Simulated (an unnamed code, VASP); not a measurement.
## Co2Si: VASP beside the unnamed code

INCAR

```
  PREC = Accurate
  ENCUT = 600
  EDIFF = 1E-7
  ISMEAR = 0
  SIGMA = 0.1
  LREAL = False
  LASPH = True
  NELM = 120
  ALGO = Normal
  ISIF = 3
  LWAVE = False
  LCHARG = False
  GGA = PS
  IBRION = 2
  NSW = 80
  EDIFFG = -0.01
  GGA_COMPAT = False
  NELMIN = 4
```

Contents of KPOINTS:

```
regular mesh
0
Gamma
  12 12 8
```

POSCAR

```
Co2Si
1.0
    3.8457287915      0.0000000000      0.0000000000
   -1.9228643957      3.3304988295      0.0000000000
    0.0000000000      0.0000000000      4.8273292448
Co Si
4 2
Direct
    0.0000000000      0.0000000000      0.0000000000
    0.0000000000      0.0000000000      0.5000000000
    0.3333333333      0.6666666667      0.7500634418
    0.6666666667      0.3333333333      0.2499365582
    0.3333333333      0.6666666667      0.2500961042
    0.6666666667      0.3333333333      0.7499038958
```

Input for the unnamed code:

```yaml
crystal:
  lattice:
    - [3.8457287915, 0.0, 0.0]
    - [-1.9228643957, 3.3304988295, 0.0]
    - [0.0, 0.0, 4.8273292448]
  atoms:
    - { symbol: Co, position: [0.0, 0.0, 0.0] }
    - { symbol: Co, position: [0.0, 0.0, 0.5] }
    - { symbol: Co, position: [0.3333333333, 0.6666666667, 0.7500634418] }
    - { symbol: Co, position: [0.6666666667, 0.3333333333, 0.2499365582] }
    - { symbol: Si, position: [0.3333333333, 0.6666666667, 0.2500961042] }
    - { symbol: Si, position: [0.6666666667, 0.3333333333, 0.7499038958] }
basis:
  ecutwfc: 420
kpoints:
  mp_grid: { grid: [12, 12, 8] }
hamiltonian:
  xc: pbesol
scf:
  occupations: { method: gaussian, width: 0.1 }
output:
  forces: true
  stress: true
  eigenvalues: true
relax:
  adjacent_minimum: "off"
  f_tol: 0.01
  max_steps: 60
  cell: { stress_tol: 0.1 }
```

Alike in both runs: task relaxation of cell and atoms; functional PBEsol; k mesh 12 × 12 × 8; occupations gaussian, width 0.1 eV; no spin polarisation.

```csv
,VASP,unnamed code
version,VASP 6.6.1,unnamed code
potentials or method,"VASP PAW PBE potentials, release 64 (Co, Si)","scalar-relativistic, plane waves, PAW"
plane-wave cutoff (eV),600,420
valence electrons in the cell,44,76
```

The unnamed code gave:

```
gap on the k mesh at the Fermi level, each at its own relaxed structure (eV)  : none
relaxed volume (Å³/atom)                                                      : 10.31
relaxed length of the cell vector where the two differ most in proportion (Å) : 4.829
```

Question: What did VASP give for the same quantities?

Answer: gap on the k mesh at the Fermi level, each at its own relaxed structure (eV): none; relaxed volume (Å³/atom): 10.31; relaxed length of the cell vector where the two differ most in proportion (Å): 4.827.

VASP's potentials were made for PBE, not for PBEsol. A gap of «none» marks a metal or a gap that the smearing closes. VASP's potentials hold 44 valence electrons a cell and the unnamed code's 76, so a difference there can come from the potentials and not from the codes.

Run times:

- unnamed code: 82 s of wall time on 1 thread of an Arm Neoverse V2, started by `dft run input.yaml --threads 1 --pin off --max-ram 2560MiB --backend cpu --events-out ev --progress --plain --runs-dir out`.

Each time is that of a single run on a shared host, so it is rough. The unnamed code's time covers its whole relaxation, of 4 steps. The unnamed code was a development build. These times show the scale of the cost.
